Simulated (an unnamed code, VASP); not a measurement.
Two plane-wave programs on GaSe

```
Ga Se
1.0
     3.81589    0.00000    0.00000
    -1.90795    3.30466    0.00000
     0.00000    0.00000   17.54922
Ga Se
4 4
Direct
  0.33333 0.66667 0.17974
  0.66667 0.33333 0.67974
  0.33333 0.66667 0.32026
  0.66667 0.33333 0.82026
  0.33333 0.66667 0.61308
  0.66667 0.33333 0.11308
  0.33333 0.66667 0.88692
  0.66667 0.33333 0.38692
```

Alike in both runs: task relaxation of cell and atoms; functional PBE; k mesh 12 × 12 × 2; occupations gaussian, width 0.02 eV; no spin polarisation.

|  | VASP | unnamed code |
| --- | --- | --- |
| version | VASP 6.6.1 | unnamed code |
| potentials or method | VASP PAW PBE potentials, release 64 (Ga_d, Se) | scalar-relativistic, plane waves, PAW |
| plane-wave cutoff (eV) | 500 | 420 |
| valence electrons in the cell | 76 | 116 |

|  | VASP | unnamed code | unnamed code less VASP |
| --- | --- | --- | --- |
| gap on the k mesh at the Fermi level, each at its own relaxed structure (eV) | 1.17 | 1.34 | +0.167 |
| relaxed volume (Å³/atom) | 27.77 | 28.70 | +0.927 |
| relaxed length of the cell vector where the two differ most in proportion (Å) | 17.591 | 18.213 | +0.6220 |

VASP's potentials hold 76 valence electrons a cell and the unnamed code's 116, so a difference there can come from the potentials and not from the codes.

Cost of the runs:

- unnamed code: 101 s of wall time on 1 thread of an Intel Xeon 6975P-C (Granite Rapids), started by `dft run input.yaml --threads 1 --pin off --max-ram 2560MiB --backend cpu --events-out ev --progress --plain --runs-dir out`.

Each run was timed once on a host shared with other jobs, which can slow it. The unnamed code's time covers its whole relaxation, of 6 steps. The unnamed code was a development build. These times show the scale of the cost.
